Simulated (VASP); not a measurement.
# Be6S (P6/mmm) in VASP: further runs, part 2 of 2

VASP 6.6.1.

## (3) Single point, PBE

This run uses another cell than the first one, of 12.34 Å³/atom.

Input file INCAR:

```
PREC = Accurate
ENCUT = 600
EDIFF = 1E-6
ISMEAR = 0
SIGMA = 0.2
LREAL = False
LASPH = True
NELM = 120
ALGO = Normal
ISIF = 2
LWAVE = False
LCHARG = False
GGA = PE
NBANDS = 18
GGA_COMPAT = False
```

Input file KPOINTS:

```
Automatic mesh
0
Gamma
  5 5 4
```

Input file POSCAR:

```
Be6S
1.0
    4.2960787086     -0.0000000031      0.0000000000
   -2.1480393516      3.7205132999      0.0000000000
    0.0000000000      0.0000000000      5.4053026368
Be S
6 1
Direct
    0.5000000000      0.0000000000      0.0000000000
    0.0000000000      0.5000000000      0.0000000000
    0.5000000000      0.5000000000      0.0000000000
    0.5000000000      0.0000000000      0.5000000000
    0.0000000000      0.5000000000      0.5000000000
    0.5000000000      0.5000000000      0.5000000000
    0.0000000000      0.0000000000      0.5000000000
```

Potentials or basis: VASP PAW PBE potentials, release 64 (Be, S).

Run with:

```sh
> cat potpaw_PBE.64/Be/POTCAR potpaw_PBE.64/S/POTCAR > POTCAR
> mpirun -np 1 vasp_std > vasp.out
```

OUTCAR:

```text
PREC = Accurate
   ENCUT = 600
   EDIFF = 1E-6
   ISMEAR = 0
   LREAL = False
   LASPH = True
   NELM = 120
   ISIF = 2
   GGA = PE

 ion  position               nearest neighbor table
   1  0.500  0.000  0.000-   3 2.15   3 2.15   2 2.15   2 2.15
   2  0.000  0.500  0.000-   3 2.15   3 2.15   1 2.15   1 2.15
   3  0.500  0.500  0.000-   2 2.15   2 2.15   1 2.15   1 2.15
   4  0.500  0.000  0.500-   7 2.15   7 2.15   6 2.15   6 2.15   5 2.15   5 2.15
   5  0.000  0.500  0.500-   6 2.15   6 2.15   7 2.15   7 2.15   4 2.15   4 2.15
   6  0.500  0.500  0.500-   5 2.15   5 2.15   4 2.15   4 2.15   7 2.15   7 2.15
   7  0.000  0.000  0.500-   4 2.15   4 2.15   5 2.15   5 2.15   6 2.15   6 2.15

  LATTYP: Found a hexagonal cell.
 ALAT       =     4.2960787086
 C/A-ratio  =     1.2581945079

  Lattice vectors:

 A1 = (   4.2960787086,  -0.0000000031,   0.0000000000)
 A2 = (  -2.1480393516,   3.7205132999,   0.0000000000)
 A3 = (   0.0000000000,   0.0000000000,   5.4053026368)

Analysis of symmetry for initial positions (statically):
=====================================================================
 Subroutine PRICEL returns:
 Original cell was already a primitive cell.

 Routine SETGRP: Setting up the symmetry group for a
 hexagonal supercell.

 Subroutine GETGRP returns: Found 24 space group operations
 (whereof 24 operations were pure point group operations)
 out of a pool of 24 trial point group operations.

The static configuration has the point symmetry D_6h.

Analysis of symmetry for dynamics (positions and initial velocities):
=====================================================================
 Subroutine PRICEL returns:
 Original cell was already a primitive cell.

 Routine SETGRP: Setting up the symmetry group for a
 hexagonal supercell.

 Subroutine GETGRP returns: Found 24 space group operations
 (whereof 24 operations were pure point group operations)
 out of a pool of 24 trial point group operations.

The dynamic configuration has the point symmetry D_6h.

 Subroutine INISYM returns: Found 24 space group operations
 (whereof 24 operations are pure point group operations),
 and found     1 'primitive' translations

----------------------------------------------------------------------------------------

                                     Primitive cell

  volume of cell :      86.3963

  direct lattice vectors                    reciprocal lattice vectors
     4.296078709 -0.000000003  0.000000000     0.232770410  0.134390058  0.000000000
    -2.148039352  3.720513300  0.000000000     0.000000000  0.268780117  0.000000000
     0.000000000  0.000000000  5.405302637     0.000000000  0.000000000  0.185003517

  length of vectors
     4.296078709  4.296078709  5.405302637     0.268780117  0.268780117  0.185003517

  position of ions in fractional coordinates (direct lattice)
     0.500000000  1.000000000  0.000000000
     1.000000000  0.500000000  0.000000000
     0.500000000  0.500000000  0.000000000
     0.500000000  1.000000000  0.500000000
[... 47 lines left out ...]
  0.000000  0.000000  0.250000      2.000000
  0.200000  0.000000  0.250000     12.000000
  0.400000  0.000000  0.250000     12.000000
  0.200000  0.200000  0.250000     12.000000
  0.400000  0.200000  0.250000     12.000000
  0.000000  0.000000  0.500000      1.000000
  0.200000  0.000000  0.500000      6.000000
  0.400000  0.000000  0.500000      6.000000
  0.200000  0.200000  0.500000      6.000000
  0.400000  0.200000  0.500000      6.000000
   k-points           NKPTS =     15   k-points in BZ     NKDIM =     15   number of bands    NBANDS=     18
   number of dos      NEDOS =    301   number of ions     NIONS =      7
   total plane-waves  NPLWV =  62208
   dimension x,y,z NGX =    36 NGY =   36 NGZ =   48
   dimension x,y,z NGXF=    72 NGYF=   72 NGZF=   96
   ions per type =               6   1
   NGX,Y,Z   is equivalent  to a cutoff of  13.93, 13.93, 14.76 a.u.
   NGXF,Y,Z  is equivalent  to a cutoff of  27.86, 27.86, 29.53 a.u.
 SYSTEM =  unknown system
   PREC   = accura    normal or accurate (medium, high low for compatibility)
   ISTART =      0    job   : 0-new  1-cont  2-samecut
   ICHARG =      2    charge: 1-file 2-atom 10-const
   ISPIN  =      1    spin polarized calculation?
   LNONCOLLINEAR =      F non collinear calculations
   LSORBIT =      F    spin-orbit coupling
   LASPH  =      T    aspherical Exc in radial PAW
   ENCUT  =  600.0 eV  44.10 Ry    6.64 a.u.   8.58  8.58 10.80*2*pi/ulx,y,z
   NELM   =    120;   NELMIN=  2; NELMDL= -5     # of ELM steps
   EDIFF  = 0.1E-05   stopping-criterion for ELM
   LREAL  =      F    real-space projection
   EDIFFG = 0.1E-04   stopping-criterion for IOM
   NSW    =      0    number of steps for IOM
   IBRION =     -1    ionic relax: 0-MD 1-quasi-New 2-CG
   NFREE  =      0    steps in history (QN), initial steepest desc. (CG)
   ISIF   =      2    stress and relaxation
   ISYM   =      2    0-nonsym 1-usesym 2-fastsym
   POTIM  = 0.5000    time-step for ionic-motion
   TEBEG  =    0.0;   TEEND  =   0.0 temperature during run
   PSTRESS=    0.0 pullay stress
   NELECT =      18.0000    total number of electrons
   NUPDOWN=      -1.0000    fix difference up-down
   EMIN   =  10.00;   EMAX   =-10.00  energy-range for DOS
   EFERMI =   0.00;   METHOD = LEGACY
   ISMEAR =     0;   SIGMA  =   0.20  broadening in eV -4-tet -1-fermi 0-gaus
   EFERMI_NEDOS =   21; number of points for ismear=-14 and -15
   IALGO  =     38    algorithm
   IMIX   =      4    mixing-type and parameters
     AMIX     =   0.40;   BMIX     =  1.00
     AMIX_MAG =   1.60;   BMIX_MAG =  1.00
  volume/ion in A,a.u.               =      12.34        83.29
  Fermi-wavevector in a.u.,A,eV,Ry     =   0.970511  1.834001 12.815223  0.941892
  Thomas-Fermi vector in A             =   2.100652
   LORBIT       =      0    0 simple, 1 ext, 2 COOP (PROOUT), +10 PAW based schemes
   GGA     = PE    functional components
   LHFCALC =     F    Hartree Fock is set to
   AEXX    =    0.0000 exact exchange contribution
   IVDW    =     0    specifies the selected vdW correction
   LEPSILON=     F    determine dielectric tensor
   LRPA    =     F    only Hartree local field effects (RPA)
 non-spin polarized calculation
 Gauss-broadening in eV      SIGMA  =   0.20
  energy-cutoff  :      600.00
  volume of cell :       86.40
 maximum number of plane-waves:      2902
 NGX is ok and might be reduce to    36

 number of electron      18.0000000 magnetization

 Free energy of the ion-electron system (eV)
  ---------------------------------------------------
  ext. energy  EPLUGINS =         0.00000000
  ---------------------------------------------------
  free energy    TOTEN  =       -21.83517760 eV

  energy without entropy =      -21.79493596  energy(sigma->0) =      -21.81505678

 E-fermi :   4.5308     XC(G=0):  -9.4608

 val. band max:        4.4337320285   @ k =   0.4000   0.0000   0.2500
 cond. band min:       4.5597073332   @ k =   0.4000   0.2000   0.0000
 fundamental gap:      0.1259753047
 Fermi energy:         4.5308041175

 k-point     1 :       0.0000    0.0000    0.0000
  band No.  band energies     occupation
      1     -10.4885      2.00000
      2      -2.1096      2.00000
      3      -2.1096      2.00000
      4      -1.8174      2.00000
      5      -1.3155      2.00000
      6       1.4072      2.00000
[... 292 lines left out ...]
      5      -0.5392      2.00000
      6       0.9234      2.00000
[... 10 lines left out ...]
     17       9.8590      0.00000
     18      10.2922      0.00000

------------------------ aborting loop because EDIFF is reached ----------------------------------------

  FORCE on cell =-STRESS in cart. coord.  units (eV):
  Direction    XX          YY          ZZ          XY          YZ          ZX
  --------------------------------------------------------------------------------------
  -------------------------------------------------------------------------------------
  Total        0.1572556      0.1572556      0.2393714      0.0000000     -0.0000000      0.0000000
  in kB        2.9162295      2.9162295      4.4390270      0.0000000     -0.0000000      0.0000000
  external PRESSURE =       3.4238287 kB  Pullay stress =       0.0000000 kB

 VOLUME and BASIS-vectors are now :
 -----------------------------------------------------------------------------
  energy-cutoff  :      600.00
  volume of cell :       86.40
      direct lattice vectors                 reciprocal lattice vectors
     4.296078709 -0.000000003  0.000000000     0.232770410  0.134390058  0.000000000
    -2.148039352  3.720513300  0.000000000     0.000000000  0.268780117  0.000000000
     0.000000000  0.000000000  5.405302637     0.000000000  0.000000000  0.185003517

 POSITION                                       TOTAL-FORCE (eV/Angst)
 -----------------------------------------------------------------------------------
      2.14804     -0.00000      0.00000         0.000000      0.000000      0.000000
     -1.07402      1.86026      0.00000        -0.000000      0.000000      0.000000
      1.07402      1.86026      0.00000         0.000000      0.000000      0.000000
      2.14804     -0.00000      2.70265        -0.000000      0.000000      0.000000
     -1.07402      1.86026      2.70265        -0.000000      0.000000      0.000000
      1.07402      1.86026      2.70265        -0.000000      0.000000      0.000000
      0.00000      0.00000      2.70265        -0.000000      0.000000      0.000000
 -----------------------------------------------------------------------------------
    total drift:                               -0.000000     -0.000000      0.000000

  FREE ENERGIE OF THE ION-ELECTRON SYSTEM (eV)
  ---------------------------------------------------
  free  energy   TOTEN  =       -21.8351775996 eV

  energy  without entropy=      -21.7949359557  energy(sigma->0) =      -21.81505678
```

Wall time 29 s (1 thread of Intel Xeon (Emerald Rapids), shared host); peak memory 0.23 GiB.

What came out:

```yaml
Free_energy: -21.8352 eV
Pressure: 0.3 GPa
Band_gap_on_the_k_mesh: zero (bands 9 and 10 overlap by 1.62 eV)
```

Levels at points of the mesh, in eV from the Fermi level:
```csv
k point,band 5,band 6,band 7,band 8,band 9,band 10,band 11,band 12,band 13,band 14
"(0.00, 0.00, 0.00)",-5.85,-3.12,-2.01,-0.93,0.28,1.44,1.44,1.51,1.51,3.91
"(0.00, 0.00, 0.50)",-3.92,-2.55,-2.43,-1.87,1.03,1.03,1.38,1.64,1.64,2.69
```

The gap in the log of VASP goes by the Fermi energy; the results here count the filled bands.